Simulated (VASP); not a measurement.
# Nb (I4_1/amd) in VASP: notebook, part 2 of 2

VASP 6.6.1. Earlier steps stand in the parts before.

## (3) Single point, PBE (13.43 Å³/atom)

INCAR reads:

```
PREC = Accurate
ENCUT = 520
EDIFF = 1E-6
ISMEAR = -1
SIGMA = 0.1
LREAL = False
LASPH = True
NELM = 80
ALGO = Normal
ISIF = 2
LWAVE = False
LCHARG = False
GGA = PE
NBANDS = 20
```

KPOINTS reads:

```
regular mesh
0
Gamma
  15 15 15
```

POSCAR reads:

```
Nb
1.0
   -2.2925122344      2.2925122344      1.2780088233
    2.2925122344     -2.2925122344      1.2780088233
    2.2925122344      2.2925122344     -1.2780088233
Nb
2
Direct
   -0.3750000000     -0.1250000000     -0.2500000000
    0.3750000000      0.1250000000      0.2500000000
```

Potentials or basis: VASP PAW PBE potentials, release 64 (Nb_sv).

On the command line:

```console
cat potpaw_PBE.64/Nb_sv/POTCAR > POTCAR
mpirun -np 1 vasp_std > vasp.out
```

OUTCAR:

```text
PREC = Accurate
   ENCUT = 520
   EDIFF = 1E-6
   ISMEAR = -1
   LREAL = False
   LASPH = True
   NELM = 80
   ISIF = 2
   GGA = PE

 ion  position               nearest neighbor table
   1  0.625  0.875  0.750-   2 2.38   2 2.38   2 2.38   2 2.38   2 2.99   2 2.99   2 2.99   2 2.99

   2  0.375  0.125  0.250-   1 2.38   1 2.38   1 2.38   1 2.38   1 2.99   1 2.99   1 2.99   1 2.99

  LATTYP: Found a body centered tetragonal cell.
 ALAT       =     4.5850244688
 C/A-ratio  =     0.5574708846

  Lattice vectors:

 A1 = (  -2.2925122344,   2.2925122344,   1.2780088233)
 A2 = (   2.2925122344,  -2.2925122344,   1.2780088233)
 A3 = (   2.2925122344,   2.2925122344,  -1.2780088233)

Analysis of symmetry for initial positions (statically):
=====================================================================
 Subroutine PRICEL returns:
 Original cell was already a primitive cell.

 Routine SETGRP: Setting up the symmetry group for a
 body centered tetragonal supercell.

 Subroutine GETGRP returns: Found 16 space group operations
 (whereof  4 operations were pure point group operations)
 out of a pool of 16 trial point group operations.

The static configuration has the point symmetry C_2h.
 The point group associated with its full space group is D_4h.

Analysis of symmetry for dynamics (positions and initial velocities):
=====================================================================
 Subroutine PRICEL returns:
 Original cell was already a primitive cell.

 Routine SETGRP: Setting up the symmetry group for a
 body centered tetragonal supercell.

 Subroutine GETGRP returns: Found 16 space group operations
 (whereof  4 operations were pure point group operations)
 out of a pool of 16 trial point group operations.

The dynamic configuration has the point symmetry C_2h.
 The point group associated with its full space group is D_4h.

 Subroutine INISYM returns: Found 16 space group operations
 (whereof  4 operations are pure point group operations),
 and found     1 'primitive' translations

----------------------------------------------------------------------------------------

                                     Primitive cell

  volume of cell :      26.8669

  direct lattice vectors                    reciprocal lattice vectors
    -2.292512234  2.292512234  1.278008823     0.000000000  0.218101344  0.391233606
     2.292512234 -2.292512234  1.278008823     0.218101344  0.000000000  0.391233606
     2.292512234  2.292512234 -1.278008823     0.218101344  0.218101344  0.000000000

  length of vectors
     3.484900464  3.484900464  3.484900464     0.447919558  0.447919558  0.308441879

  position of ions in fractional coordinates (direct lattice)
     0.625000000  0.875000000  0.750000000
     0.375000000  0.125000000  0.250000000

  ion indices of the primitive-cell ions
   primitive index   ion index
                 1           1
                 2           2

----------------------------------------------------------------------------------------

 KPOINTS: regular mesh

Automatic generation of k-mesh.
 Grid dimensions read from file:
 generate k-points for:   15   15   15

 Generating k-lattice:

  Cartesian coordinates                     Fractional coordinates (reciprocal lattice)
     0.000000000  0.014540090  0.026082240     0.066666667  0.000000000 -0.000000000
     0.014540090  0.000000000  0.026082240     0.000000000  0.066666667 -0.000000000
     0.014540090  0.014540090  0.000000000     0.000000000  0.000000000  0.066666667

  Length of vectors
     0.029861304  0.029861304  0.020562792

  Shift w.r.t. Gamma in fractional coordinates (k-lattice)
     0.000000000  0.000000000  0.000000000

 Subroutine IBZKPT returns following result:
 ===========================================

 Found    288 irreducible k-points:

 Following reciprocal coordinates:
            Coordinates               Weight
  0.000000  0.000000  0.000000      1.000000
  0.066667  0.000000 -0.000000      8.000000
  0.133333  0.000000 -0.000000      8.000000
  0.200000  0.000000 -0.000000      8.000000
  0.266667  0.000000 -0.000000      8.000000
  0.333333  0.000000  0.000000      8.000000
[... 16 lines left out ...]
  0.133333  0.133333  0.000000      8.000000
  0.200000  0.133333 -0.000000     16.000000
 [... further k-points ...]
   k-points           NKPTS =    288   k-points in BZ     NKDIM =    288   number of bands    NBANDS=     20
   number of dos      NEDOS =    301   number of ions     NIONS =      2
   total plane-waves  NPLWV =  21952
   dimension x,y,z NGX =    28 NGY =   28 NGZ =   28
   dimension x,y,z NGXF=    56 NGYF=   56 NGZF=   56
   ions per type =               2
   NGX,Y,Z   is equivalent  to a cutoff of  13.36, 13.36, 13.36 a.u.
   NGXF,Y,Z  is equivalent  to a cutoff of  26.71, 26.71, 26.71 a.u.
 SYSTEM =  unknown system
   PREC   = accura    normal or accurate (medium, high low for compatibility)
   ISTART =      0    job   : 0-new  1-cont  2-samecut
   ICHARG =      2    charge: 1-file 2-atom 10-const
   ISPIN  =      1    spin polarized calculation?
   LNONCOLLINEAR =      F non collinear calculations
   LSORBIT =      F    spin-orbit coupling
   LASPH  =      T    aspherical Exc in radial PAW
   ENCUT  =  520.0 eV  38.22 Ry    6.18 a.u.   6.48  6.48  6.48*2*pi/ulx,y,z
   NELM   =     80;   NELMIN=  2; NELMDL= -5     # of ELM steps
   EDIFF  = 0.1E-05   stopping-criterion for ELM
   LREAL  =      F    real-space projection
   EDIFFG = 0.1E-04   stopping-criterion for IOM
   NSW    =      0    number of steps for IOM
   IBRION =     -1    ionic relax: 0-MD 1-quasi-New 2-CG
   NFREE  =      0    steps in history (QN), initial steepest desc. (CG)
   ISIF   =      2    stress and relaxation
   ISYM   =      2    0-nonsym 1-usesym 2-fastsym
   POTIM  = 0.5000    time-step for ionic-motion
   TEBEG  =    0.0;   TEEND  =   0.0 temperature during run
   PSTRESS=    0.0 pullay stress
   NELECT =      26.0000    total number of electrons
   NUPDOWN=      -1.0000    fix difference up-down
   EMIN   =  10.00;   EMAX   =-10.00  energy-range for DOS
   EFERMI =   0.00;   METHOD = LEGACY
   ISMEAR =    -1;   SIGMA  =   0.10  broadening in eV -4-tet -1-fermi 0-gaus
   EFERMI_NEDOS =   21; number of points for ismear=-14 and -15
   IALGO  =     38    algorithm
   IMIX   =      4    mixing-type and parameters
     AMIX     =   0.40;   BMIX     =  1.00
     AMIX_MAG =   1.60;   BMIX_MAG =  1.00
  volume/ion in A,a.u.               =      13.43        90.65
  Fermi-wavevector in a.u.,A,eV,Ry     =   1.619298  3.060030 35.676209  2.622127
  Thomas-Fermi vector in A             =   2.713422
   LORBIT       =      0    0 simple, 1 ext, 2 COOP (PROOUT), +10 PAW based schemes
   GGA     = PE    functional components
   LHFCALC =     F    Hartree Fock is set to
   AEXX    =    0.0000 exact exchange contribution
   IVDW    =     0    specifies the selected vdW correction
   LEPSILON=     F    determine dielectric tensor
   LRPA    =     F    only Hartree local field effects (RPA)
 non-spin polarized calculation
  energy-cutoff  :      520.00
  volume of cell :       26.87
 maximum number of plane-waves:       745
 NGX is ok and might be reduce to    28

 number of electron      26.0000000 magnetization

 Free energy of the ion-electron system (eV)
  ---------------------------------------------------
  ext. energy  EPLUGINS =         0.00000000
  ---------------------------------------------------
  free energy    TOTEN  =       -16.55477212 eV

  energy without entropy =      -16.51299073  energy(sigma->0) =      -16.53388143

 E-fermi :  16.4052     XC(G=0): -14.0282

 val. band max:       16.4023600617   @ k =  -0.0667   0.3333   0.0667
 cond. band min:      16.4080849002   @ k =  -0.3333  -0.4667   0.3333
 fundamental gap:      0.0057248385
 Fermi energy:        16.4051904337

 k-point     1 :       0.0000    0.0000    0.0000
  band No.  band energies     occupation
      1     -38.9233      2.00000
      2     -37.3945      2.00000
      3     -15.9956      2.00000
      4     -15.9956      2.00000
      5     -13.0970      2.00000
      6     -13.0503      2.00000
[... 12 lines left out ...]
     19      26.3156      0.00000
     20      26.4247      0.00000
[... 507 lines left out ...]
 k-point    24 :       0.2000    0.1333   -0.0000
  band No.  band energies     occupation
      1     -38.4235      2.00000
      2     -37.3651      2.00000
      3     -15.7843      2.00000
      4     -15.5922      2.00000
      5     -14.8985      2.00000
      6     -14.7510      2.00000
[... 12 lines left out ...]
     19      24.8529      0.00000
     20      29.9190      0.00000

 [... further k-points ...]

------------------------ aborting loop because EDIFF is reached ----------------------------------------

  FORCE on cell =-STRESS in cart. coord.  units (eV):
  Direction    XX          YY          ZZ          XY          YZ          ZX
  --------------------------------------------------------------------------------------
  -------------------------------------------------------------------------------------
  Total       16.9418972     16.9418972     16.9098247      0.0000000     -0.0000000      0.0000000
  in kB     1010.3118714   1010.3118714   1008.3992655      0.0000000     -0.0000000      0.0000000
  external PRESSURE =    1009.6743361 kB  Pullay stress =       0.0000000 kB

 VOLUME and BASIS-vectors are now :
 -----------------------------------------------------------------------------
  energy-cutoff  :      520.00
  volume of cell :       26.87
      direct lattice vectors                 reciprocal lattice vectors
    -2.292512234  2.292512234  1.278008823     0.000000000  0.218101344  0.391233606
     2.292512234 -2.292512234  1.278008823     0.218101344  0.000000000  0.391233606
     2.292512234  2.292512234 -1.278008823     0.218101344  0.218101344  0.000000000

 POSITION                                       TOTAL-FORCE (eV/Angst)
 -----------------------------------------------------------------------------------
      2.29251      1.14626      0.95851         0.000000      0.000000      0.000000
      0.00000      1.14626      0.31950        -0.000000     -0.000000     -0.000000
 -----------------------------------------------------------------------------------
    total drift:                               -0.000000      0.000000     -0.000000

  FREE ENERGIE OF THE ION-ELECTRON SYSTEM (eV)
  ---------------------------------------------------
  free  energy   TOTEN  =       -16.5547721213 eV

  energy  without entropy=      -16.5129907287  energy(sigma->0) =      -16.53388143
```

OSZICAR:

```text
N       E                     dE             d eps       ncg     rms          rms(c)
DAV:   1     0.327767593006E+03    0.32777E+03   -0.15027E+04 11528   0.143E+03
DAV:   2     0.780068888698E+01   -0.31997E+03   -0.31173E+03 12320   0.568E+02
DAV:   3    -0.157930622991E+02   -0.23594E+02   -0.22668E+02 22136   0.116E+02
DAV:   4    -0.167189888019E+02   -0.92593E+00   -0.91730E+00 15744   0.205E+01
DAV:   5    -0.167644274983E+02   -0.45439E-01   -0.45408E-01 18572   0.405E+00    0.170E+01
DAV:   6    -0.165160486711E+02    0.24838E+00   -0.64400E-01 19720   0.826E+00    0.760E+00
DAV:   7    -0.165368322781E+02   -0.20784E-01   -0.32391E-01 22000   0.561E+00    0.147E+00
DAV:   8    -0.165545670989E+02   -0.17735E-01   -0.53884E-02 14856   0.230E+00    0.331E-01
DAV:   9    -0.165547676355E+02   -0.20054E-03   -0.63956E-03 17964   0.664E-01    0.164E-01
DAV:  10    -0.165547758954E+02   -0.82599E-05   -0.30448E-04 15076   0.217E-01    0.155E-02
DAV:  11    -0.165547724602E+02    0.34352E-05   -0.10814E-05 16304   0.305E-02    0.642E-03
DAV:  12    -0.165547721213E+02    0.33886E-06   -0.75205E-07  8316   0.109E-02
   1 F= -.16554772E+02 E0= -.16533881E+02  d E =-.417814E-01
```

It took 1.8 min on 1 thread of Intel Xeon Platinum 8488C (Sapphire Rapids), shared host; peak memory 0.25 GiB.

Results:

* Free energy: -16.5548 eV
* Pressure: 101.0 GPa
* Band gap on the k mesh: zero (bands 13 and 14 overlap by 1.84 eV)

Stress tensor (GPa, compression positive):
```
101.03   0.00   0.00
  0.00 101.03   0.00
  0.00   0.00 100.84
```

Levels at points of the mesh, in eV from the Fermi level:
| k point | band 11 | band 12 | band 13 | band 14 | band 15 | band 16 |
| --- | --- | --- | --- | --- | --- | --- |
| (0.00, 0.00, 0.00) | -4.06 | -3.13 | -2.21 | 2.47 | 2.47 | 2.71 |

Caveat: the cell stands under pressure.

## (4) Single point, PBE

This run uses another cell than the first one, of 15.35 Å³/atom.

INCAR reads:

```
SYSTEM = Nb
PREC     = Accurate       ! precision mode
ENCUT    = 520            ! plane-wave cutoff, eV
EDIFF    = 1E-6           ! SCF threshold, eV
ISMEAR   = -1             ! smearing method
SIGMA    = 0.1            ! smearing width, eV
LREAL    = .FALSE.        ! projectors in reciprocal space
LASPH    = .TRUE.         ! aspherical terms in the spheres
NELM     = 60             ! most SCF steps
ALGO     = Normal         ! electronic algorithm
ISIF     = 2              ! what is computed and relaxed
LWAVE    = .FALSE.        ! write WAVECAR
LCHARG   = .TRUE.         ! write CHGCAR
GGA      = PE             ! functional
LELF     = .TRUE.         ! ELF
LVHAR    = .TRUE.       
NBANDS   = 20             ! bands
```

KPOINTS reads:

```
regular mesh
0
G
  15 15 15
  0 0 0
```

POSCAR reads:

```
Nb
1.0
   -2.3988407158      2.3988407158      1.3339707291
    2.3988407158     -2.3988407158      1.3339707291
    2.3988407158      2.3988407158     -1.3339707291
Nb
2
Direct
   -0.3750000000     -0.1250000000     -0.2500000000
    0.3750000000      0.1250000000      0.2500000000
```

On the command line:

```console
cat potpaw_PBE.64/Nb_sv/POTCAR > POTCAR
mpirun -np 1 vasp_std > vasp.out
```

Wall time 1.8 min (1 thread of Intel Xeon Platinum 8488C (Sapphire Rapids), shared host); peak memory 0.26 GiB.

The run converged. Its results:

```
Free energy            : -18.2913 eV
Pressure               : 48.6 GPa
Band gap on the k mesh : zero (bands 13 and 14 overlap by 1.40 eV)
```

Stress tensor (GPa, compression positive):
```
48.71  0.00  0.00
 0.00 48.71  0.00
 0.00  0.00 48.49
```

Levels at points of the mesh, in eV from the Fermi level:
```tsv
k point	band 10	band 11	band 12	band 13	band 14	band 15	band 16	band 17
(0.00, 0.00, 0.00)	-5.96	-3.40	-2.61	-1.73	2.47	2.47	2.62	2.62
```

Caveat: the cell stands under pressure.

## (5) Single point, PBE

This run uses another cell than the first one, of 17.27 Å³/atom.

INCAR reads:

```
SYSTEM = Nb
ALGO = Normal ; EDIFF = 1E-6
ENCUT = 520 ; GGA = PE
ISIF = 2 ; ISMEAR = -1
LASPH = .True. ; LCHARG = .False.
LREAL = .False. ; LWAVE = .False.
NBANDS = 20 ; NELM = 100
PREC = Accurate ; SIGMA = 0.1
```

KPOINTS reads:

```
k-points
0
Gamma
  15 15 15
  0 0 0
```

POSCAR reads:

```
Nb
1.0
   -2.5007737838      2.5007737838      1.3808701124
    2.5007737838     -2.5007737838      1.3808701124
    2.5007737838      2.5007737838     -1.3808701124
Nb
2
Direct
   -0.3750000000     -0.1250000000     -0.2500000000
    0.3750000000      0.1250000000      0.2500000000
```

On the command line:

```console
cat potpaw_PBE.64/Nb_sv/POTCAR > POTCAR
mpirun -np 1 vasp_std > vasp.out
```

Wall time 2.7 min (1 thread of Intel Xeon Platinum 8259CL at 2.50GHz (Skylake/Cascade Lake), shared host); peak memory 0.28 GiB.

Results (log left out):

| Quantity | Value |
| --- | --- |
| Free energy | -19.0652 eV |
| Pressure | 18.2 GPa |
| Band gap on the k mesh | zero (bands 13 and 14 overlap by 1.05 eV) |

Stress tensor (GPa, compression positive):
```
18.31  0.00  0.00
 0.00 18.31  0.00
 0.00  0.00 18.10
```

Levels at points of the mesh, in eV from the Fermi level:
| k point | band 9 | band 10 | band 11 | band 12 | band 13 | band 14 | band 15 | band 16 | band 17 | band 18 |
| --- | --- | --- | --- | --- | --- | --- | --- | --- | --- | --- |
| (0.00, 0.00, 0.00) | -6.27 | -5.00 | -2.88 | -2.22 | -1.40 | 2.47 | 2.47 | 2.56 | 2.56 | 5.91 |

Caveat: the cell stands under pressure.

## (6) Single point, PBE

This run uses another cell than the first one, of 19.19 Å³/atom.

INCAR reads:

```
PREC = Accurate
ENCUT = 520
EDIFF = 1E-7
ISMEAR = -1
SIGMA = 0.1
LREAL = F
LASPH = T
NELM = 60
ALGO = Normal
ISIF = 2
LWAVE = F
LCHARG = F
GGA = PE
NBANDS = 20
```

KPOINTS reads:

```
regular mesh
0
Gamma
  15 15 15
```

POSCAR reads:

```
Nb
1.0
   -2.5973593764      2.5973593764      1.4223125717
    2.5973593764     -2.5973593764      1.4223125717
    2.5973593764      2.5973593764     -1.4223125717
Nb
2
Direct
   -0.3750000000     -0.1250000000     -0.2500000000
    0.3750000000      0.1250000000      0.2500000000
```

Potentials or basis: VASP PAW PBE potentials, release 64 (Nb_sv).

On the command line:

```console
cat potpaw_PBE.64/Nb_sv/POTCAR > POTCAR
mpirun -np 1 vasp_std > vasp.out
```

Wall time 4.7 min (1 thread of Intel Xeon Platinum 8259CL at 2.50GHz (Skylake/Cascade Lake), shared host); peak memory 0.3 GiB.

The run converged. Its results:

```
Free energy            : -19.2662 eV
Pressure               : -0.2 GPa
Band gap on the k mesh : zero (bands 13 and 14 overlap by 0.96 eV)
```

Stress tensor (GPa, compression positive):
```
-0.19  0.00  0.00
 0.00 -0.19  0.00
 0.00  0.00 -0.29
```

Levels at points of the mesh, in eV from the Fermi level:
| k point | band 9 | band 10 | band 11 | band 12 | band 13 | band 14 | band 15 | band 16 | band 17 | band 18 |
| --- | --- | --- | --- | --- | --- | --- | --- | --- | --- | --- |
| (0.00, 0.00, 0.00) | -6.01 | -4.24 | -2.48 | -1.93 | -1.17 | 2.41 | 2.41 | 2.47 | 2.47 | 5.19 |

## (7) Overview

```csv
cell,gap on the mesh (eV),pressure (GPa)
"a = 3.485 Å, angles 97.7, 97.7, 137.0°, 2 atoms",none,101.0
"a = 3.645 Å, angles 97.7, 97.7, 137.1°, 2 atoms",none,48.6
"a = 3.797 Å, angles 97.6, 97.6, 137.3°, 2 atoms",none,18.2
"a = 3.939 Å, angles 97.5, 97.5, 137.7°, 2 atoms",none,-0.2
```

Alike in all rows: task single point; level PBE; potentials or basis VASP PAW PBE potentials, release 64 (Nb_sv); no spin polarisation; k mesh 15 × 15 × 15; cutoff (eV) 520; smearing fermi-dirac 0.1 eV.

Caveats: the cell stands under pressure (at least some runs).

Total energies depend on the potentials used, so only differences within one code and one set of settings carry meaning.
